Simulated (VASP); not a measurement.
# Zr2SiO4 in VASP: single point with PBE+D3(BJ)

Aim: the single point of Zr2SiO4 with PBE+D3(BJ).

Everything below comes from runs of VASP 6.6.1. Logs are shortened: lines on timing, memory, paths and dates and some standing lists are left out, and cuts for length are marked.

## 1. The cell of the first run

The cell holds a slab with vacuum, 7 atoms: a = 3.597 Å, b = 3.597 Å, c = 21.373 Å, α = 90.00°, β = 90.00°, γ = 120.00°.

## 2. Single point, PBE+D3(BJ), collinear spin

INCAR

```
SYSTEM = Zr2SiO4
  ALGO = Normal
  DIPOL = 0.5 0.5 0.318
  EDIFF = 1E-6
  ENCUT = 520
  GGA = PE
  GGA_COMPAT = .FALSE.
  IDIPOL = 3
  ISIF = 2
  ISMEAR = 0
  ISPIN = 2
  IVDW = 12
  LASPH = .TRUE.
  LCHARG = .TRUE.
  LDIPOL = .TRUE.
  LELF = .TRUE.
  LMAXMIX = 4
  LORBIT = 11
  LREAL = .FALSE.
  LVACPOTAV = .TRUE.
  LVHAR = .TRUE.
  LWAVE = .FALSE.
  MAGMOM = 0 0 0 0 0 0 2
  NBANDS = 39
  NELM = 200
  NELMDL = -8
  PREC = Accurate
  SIGMA = 0.05
```

KPOINTS

```
k-points
0
G
  9 9 1
  0 0 0
```

POSCAR

```
Zr2SiO4
1.0
    3.5974414580      0.0000000000      0.0000000000
   -1.7987207290      3.1154756913      0.0000000000
    0.0000000000      0.0000000000     21.3728427344
O Zr Si
4 2 1
Direct
    0.0000000000      0.0000000000      0.1871533913
    0.3333333333      0.6666666667      0.2558690668
    0.6666666667      0.3333333333      0.3197992968
    0.0000000000      0.0000000000      0.3917514782
    0.6666666667      0.3333333333      0.2215112290
    0.3333333333      0.6666666667      0.3546358399
    0.1666666667      0.3333333333      0.4946858434
```

Potentials or basis: VASP PAW PBE potentials, release 64 (O, Zr_sv, Si).

Launch:

```console
$ cat potpaw_PBE.64/O/POTCAR potpaw_PBE.64/Zr_sv/POTCAR potpaw_PBE.64/Si/POTCAR > POTCAR
$ mpirun -np 1 vasp_std > vasp.out
```

OUTCAR:

```text
SYSTEM = Zr2SiO4
   EDIFF = 1E-6
   ENCUT = 520
   GGA = PE
   ISIF = 2
   ISMEAR = 0
   ISPIN = 2
   IVDW = 12
   LASPH = .TRUE.
   LORBIT = 11
   LREAL = .FALSE.
   NELM = 200
   NELMDL = -8
   PREC = Accurate
 IVDW          = 12

 ion  position               nearest neighbor table
   1  0.000  0.000  0.187-   5 2.20   5 2.20   5 2.20
   2  0.333  0.667  0.256-   6 2.11   5 2.20   5 2.20   5 2.20
   3  0.667  0.333  0.320-   5 2.10   6 2.21   6 2.21   6 2.21
   4  0.000  0.000  0.392-   6 2.22   6 2.22   6 2.22   7 2.43
   5  0.667  0.333  0.222-   3 2.10   1 2.20   1 2.20   1 2.20   2 2.20   2 2.20   2 2.20   6 3.52
                             6 3.52   6 3.52
   6  0.333  0.667  0.355-   2 2.11   3 2.21   3 2.21   3 2.21   4 2.22   4 2.22   4 2.22   7 3.17
                             5 3.52   5 3.52   5 3.52
   7  0.167  0.333  0.495-   4 2.43   6 3.17

  LATTYP: Found a hexagonal cell.
 ALAT       =     3.5974414580
 C/A-ratio  =     5.9411231521

  Lattice vectors:

 A1 = (   3.5974414580,   0.0000000000,   0.0000000000)
 A2 = (  -1.7987207290,   3.1154756913,   0.0000000000)
 A3 = (   0.0000000000,   0.0000000000,  21.3728427344)

Analysis of symmetry for initial positions (statically):
=====================================================================
 Subroutine PRICEL returns:
 Original cell was already a primitive cell.

 Routine SETGRP: Setting up the symmetry group for a
 hexagonal supercell.

 Subroutine GETGRP returns: Found  2 space group operations
 (whereof  2 operations were pure point group operations)
 out of a pool of 24 trial point group operations.

The static configuration has the point symmetry C_1h.

Analysis of symmetry for dynamics (positions and initial velocities):
=====================================================================
 Subroutine PRICEL returns:
 Original cell was already a primitive cell.

 Routine SETGRP: Setting up the symmetry group for a
 hexagonal supercell.

 Subroutine GETGRP returns: Found  2 space group operations
 (whereof  2 operations were pure point group operations)
 out of a pool of 24 trial point group operations.

The dynamic configuration has the point symmetry C_1h.

Analysis of structural, dynamic, and magnetic symmetry:
=====================================================================
 Subroutine PRICEL returns:
 Original cell was already a primitive cell.

 Routine SETGRP: Setting up the symmetry group for a
 hexagonal supercell.

 Subroutine GETGRP returns: Found  2 space group operations
 (whereof  2 operations were pure point group operations)
 out of a pool of 24 trial point group operations.

The overall configuration has the point symmetry C_1h.

 Subroutine INISYM returns: Found  2 space group operations
 (whereof  2 operations are pure point group operations),
 and found     1 'primitive' translations

----------------------------------------------------------------------------------------

                                     Primitive cell

  volume of cell :     239.5413

  direct lattice vectors                    reciprocal lattice vectors
     3.597441458  0.000000000  0.000000000     0.277975337  0.160489135  0.000000000
    -1.798720729  3.115475691  0.000000000     0.000000000  0.320978271  0.000000000
     0.000000000  0.000000000 21.372842734     0.000000000  0.000000000  0.046788348

  length of vectors
     3.597441458  3.597441458 21.372842734     0.320978271  0.320978271  0.046788348

  position of ions in fractional coordinates (direct lattice)
     0.000000000  0.000000000  0.187153391
     0.333333333  0.666666667  0.255869067
     0.666666667  0.333333333  0.319799297
     0.000000000  0.000000000  0.391751478
     0.666666667  0.333333333  0.221511229
     0.333333333  0.666666667  0.354635840
     0.166666667  0.333333333  0.494685843

  ion indices of the primitive-cell ions
   primitive index   ion index
                 1           1
                 2           2
                 3           3
                 4           4
                 5           5
                 6           6
                 7           7

----------------------------------------------------------------------------------------
[... 58 lines left out ...]
   NGXF,Y,Z  is equivalent  to a cutoff of  25.88, 25.88, 24.89 a.u.
 SYSTEM =  Zr2SiO4
   PREC   = accura    normal or accurate (medium, high low for compatibility)
   ISTART =      0    job   : 0-new  1-cont  2-samecut
   ICHARG =      2    charge: 1-file 2-atom 10-const
   ISPIN  =      2    spin polarized calculation?
   LNONCOLLINEAR =      F non collinear calculations
   LSORBIT =      F    spin-orbit coupling
   LASPH  =      T    aspherical Exc in radial PAW
   ENCUT  =  520.0 eV  38.22 Ry    6.18 a.u.   6.69  6.69 39.74*2*pi/ulx,y,z
   NELM   =    200;   NELMIN=  2; NELMDL= -8     # of ELM steps
   EDIFF  = 0.1E-05   stopping-criterion for ELM
   LREAL  =      F    real-space projection
   EDIFFG = 0.1E-04   stopping-criterion for IOM
   NSW    =      0    number of steps for IOM
   IBRION =     -1    ionic relax: 0-MD 1-quasi-New 2-CG
   NFREE  =      0    steps in history (QN), initial steepest desc. (CG)
   ISIF   =      2    stress and relaxation
   ISYM   =      2    0-nonsym 1-usesym 2-fastsym
   POTIM  = 0.5000    time-step for ionic-motion
   TEBEG  =    0.0;   TEEND  =   0.0 temperature during run
   PSTRESS=    0.0 pullay stress
   NELECT =      52.0000    total number of electrons
   NUPDOWN=      -1.0000    fix difference up-down
   EMIN   =  10.00;   EMAX   =-10.00  energy-range for DOS
   EFERMI =   0.00;   METHOD = LEGACY
   ISMEAR =     0;   SIGMA  =   0.05  broadening in eV -4-tet -1-fermi 0-gaus
   EFERMI_NEDOS =   21; number of points for ismear=-14 and -15
   IALGO  =     38    algorithm
   IMIX   =      4    mixing-type and parameters
     AMIX     =   0.40;   BMIX     =  1.00
     AMIX_MAG =   1.60;   BMIX_MAG =  1.00
  volume/ion in A,a.u.               =      34.22       230.93
  Fermi-wavevector in a.u.,A,eV,Ry     =   0.983896  1.859294 13.171135  0.968051
  Thomas-Fermi vector in A             =   2.115088
   LORBIT       =     11    0 simple, 1 ext, 2 COOP (PROOUT), +10 PAW based schemes
   GGA     = PE    functional components
   LHFCALC =     F    Hartree Fock is set to
   AEXX    =    0.0000 exact exchange contribution
   IVDW    =    12    specifies the selected vdW correction
   LEPSILON=     F    determine dielectric tensor
   LRPA    =     F    only Hartree local field effects (RPA)
 spin polarized calculation
 Gauss-broadening in eV      SIGMA  =   0.05
  energy-cutoff  :      520.00
  volume of cell :      239.54
 maximum number of plane-waves:      6511
   NGX = 13   NGY = 13   NGZ = 79

 dipolmoment           0.000000      0.000000     -0.001783 electrons x Angstroem

 number of electron      51.9999998 magnetization       0.2953244

 dipolmoment           0.000000      0.000000      0.048945 electrons x Angstroem

 Free energy of the ion-electron system (eV)
  ---------------------------------------------------
  ext. energy  EPLUGINS =         0.00000000
  ---------------------------------------------------
  free energy    TOTEN  =       -58.85204645 eV

  energy without entropy =      -58.84962675  energy(sigma->0) =      -58.85083660

 E-fermi :   0.7986     XC(G=0):  -4.9807

 val. band max:        0.7929261886   @ k =   0.1111  -0.0000   0.0000
 cond. band min:       0.8533961330   @ k =   0.1111   0.1111   0.0000
 fundamental gap:      0.0604699444
 Fermi energy:         0.7985833580

 spin component 1

 k-point     1 :       0.0000    0.0000    0.0000
  band No.  band energies     occupation
      1     -50.0570      1.00000
      2     -50.0137      1.00000
      3     -28.4957      1.00000
      4     -28.0396      1.00000
      5     -27.9238      1.00000
      6     -27.9114      1.00000
[... 973 lines left out ...]
     37       5.0962      0.00000
     38       5.4125      0.00000

 [... further k-points ...]

 spin component 2

 k-point     1 :       0.0000    0.0000    0.0000
  band No.  band energies     occupation
      1     -50.0436      1.00000
      2     -50.0084      1.00000
      3     -28.4827      1.00000
      4     -28.0226      1.00000
      5     -27.9122      1.00000
      6     -27.8950      1.00000
[... 973 lines left out ...]
     37       5.1377      0.00000
     38       5.4307      0.00000

 [... further k-points ...]

 [bands above 38 left out]

------------------------ aborting loop because EDIFF is reached ----------------------------------------

 Edisp (eV)   -1.45353

 E8    (eV) :    -0.6391

  FORCE on cell =-STRESS in cart. coord.  units (eV):
  Direction    XX          YY          ZZ          XY          YZ          ZX
  --------------------------------------------------------------------------------------
  -------------------------------------------------------------------------------------
  Total      -6.93253    -6.76625    -0.22525     0.00000    -1.26704     0.00000
  in kB     -46.36841   -45.25621    -1.50657     0.00000    -8.47460     0.00000
  external pressure =      -31.04 kB  Pullay stress =        0.00 kB

 VOLUME and BASIS-vectors are now :
 -----------------------------------------------------------------------------
  energy-cutoff  :      520.00
  volume of cell :      239.54
      direct lattice vectors                 reciprocal lattice vectors
     3.597441458  0.000000000  0.000000000     0.277975337  0.160489135  0.000000000
    -1.798720729  3.115475691  0.000000000     0.000000000  0.320978271  0.000000000
     0.000000000  0.000000000 21.372842734     0.000000000  0.000000000  0.046788348

 POSITION                                       TOTAL-FORCE (eV/Angst)
 -----------------------------------------------------------------------------------
      0.00000      0.00000      4.00000         0.000000     -0.011165     -0.590089
     -0.00000      2.07698      5.46865         0.000000     -0.033316      0.054554
      1.79872      1.03849      6.83502         0.000000      0.071096      0.214047
      0.00000      0.00000      8.37284        -0.000000      0.313613      0.137249
      1.79872      1.03849      4.73432         0.000000      0.012478      0.121979
     -0.00000      2.07698      7.57958         0.000000      0.161053      0.631386
      0.00000      1.03849     10.57284        -0.000000     -0.513759     -0.569125
 -----------------------------------------------------------------------------------
    total drift:                               -0.000000      0.000024      0.000469

  FREE ENERGIE OF THE ION-ELECTRON SYSTEM (eV)
  ---------------------------------------------------
  free  energy   TOTEN  =       -60.3055789995 eV

  energy  without entropy=      -60.3031592991  energy(sigma->0) =      -60.30436915

 vacuum level on the upper side and lower side of the slab         5.136         4.347

 total charge

# of ion       s       p       d       tot
------------------------------------------
    1        1.560   3.459   0.000   5.019
    2        1.568   3.548   0.000   5.116
    3        1.567   3.546   0.000   5.113
    4        1.567   3.439   0.000   5.006
    5        2.168   6.038   1.326   9.532
    6        2.168   6.038   1.327   9.532
    7        0.945   0.514   0.000   1.460
--------------------------------------------------
tot         11.543  26.582   2.652  40.778

 magnetization (x)

# of ion       s       p       d       tot
------------------------------------------
    1        0.000   0.000   0.000   0.000
    2        0.000   0.003   0.000   0.003
    3        0.000   0.001   0.000   0.002
    4        0.002   0.017   0.000   0.020
    5        0.000   0.000   0.003   0.003
    6        0.002   0.002   0.021   0.025
    7       -0.000   0.061   0.000   0.061
--------------------------------------------------
tot          0.005   0.085   0.024   0.113
```

It took 34 min on 1 thread of Oxide Virtual Turin-like, shared host; peak memory 0.63 GiB.

What came out:

| Property | Result |
| --- | --- |
| Free energy | -60.3056 eV |
| Largest force | 0.767 eV/Å |
| Net moment | 0.30 μB per cell |
| Site moments | O +0.00, +0.02 (each value once); Zr +0.00, +0.03; Si +0.06 μB |
| Valence electrons inside the program's atomic spheres | O 5.02, 5.12, 5.11, 5.01; Zr 9.53; Si 1.46 |
| Dispersion energy per atom | -0.208 eV |

Forces in eV/Å, atoms in the order of the input:
```
O    0.000 -0.011 -0.590
O    0.000 -0.033  0.055
O    0.000  0.071  0.214
O    0.000  0.314  0.137
Zr   0.000  0.012  0.122
Zr   0.000  0.161  0.631
Si   0.000 -0.514 -0.569
```

Caveat: a moment this small can come from the mesh or the smearing.
